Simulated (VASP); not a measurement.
Set up this calculation in VASP 6.6.1, as the native input.

- Task: single point
- Functional: LDA
- Potentials or basis: VASP PAW LDA potentials, release 64 (Pb_d, S, Se)
- Cutoff: 520 eV
- k mesh: 12 × 12 × 1
- Occupations: fermi-dirac, width 0.02 eV
- Spin: no spin polarisation
- Dipole correction: yes
- Further INCAR settings: ALGO = Normal; EDIFF = 1e-06; NBANDS = 20

The structure of PbSeS lies in POSCAR:

```
PbSeS
1.0
    3.6999398407      0.0000000000      0.0000000000
   -1.8499699203      3.2042418945      0.0000000000
    0.0000000000      0.0000000000     30.6034323592
Pb S Se
1 1 1
Direct
    0.3333333333      0.6666666667      0.2971199831
    0.6666666667      0.3333333333      0.3499475102
    0.6666666667      0.3333333333      0.2351864867
```

These files were run (other wordings do the same):

INCAR

```
PREC = Accurate ; ENCUT = 520
EDIFF = 1E-6 ; ISMEAR = -1
SIGMA = 0.02 ; LREAL = F
LASPH = T ; NELM = 100
ALGO = Normal ; ISIF = 2
LWAVE = F ; LCHARG = F
LDIPOL = T ; IDIPOL = 3
DIPOL = 0.5 0.5 0.294 ; GGA = CA
NBANDS = 20
```

KPOINTS

```
regular mesh
0
Gamma
  12 12 1
```

Potentials or basis: VASP PAW LDA potentials, release 64 (Pb_d, S, Se).

Launch:

```console
$ cat potpaw_LDA.64/Pb_d/POTCAR potpaw_LDA.64/S/POTCAR potpaw_LDA.64/Se/POTCAR > POTCAR
$ mpirun -np 1 vasp_std > vasp.out
```

Results of the run:

The largest force is 0.009 eV/Å. The band gap on the k mesh is zero (band 13 reaches -3.75 eV, above the bottom of band 14 at -4.34 eV).

Caveat: spin-orbit coupling is left out, which moves the levels of the heavy elements.

Wall time 120 s on 1 thread of Intel(R) Xeon(R) 6975P-C (Granite Rapids), on a shared host, peak memory 0.44 GiB.
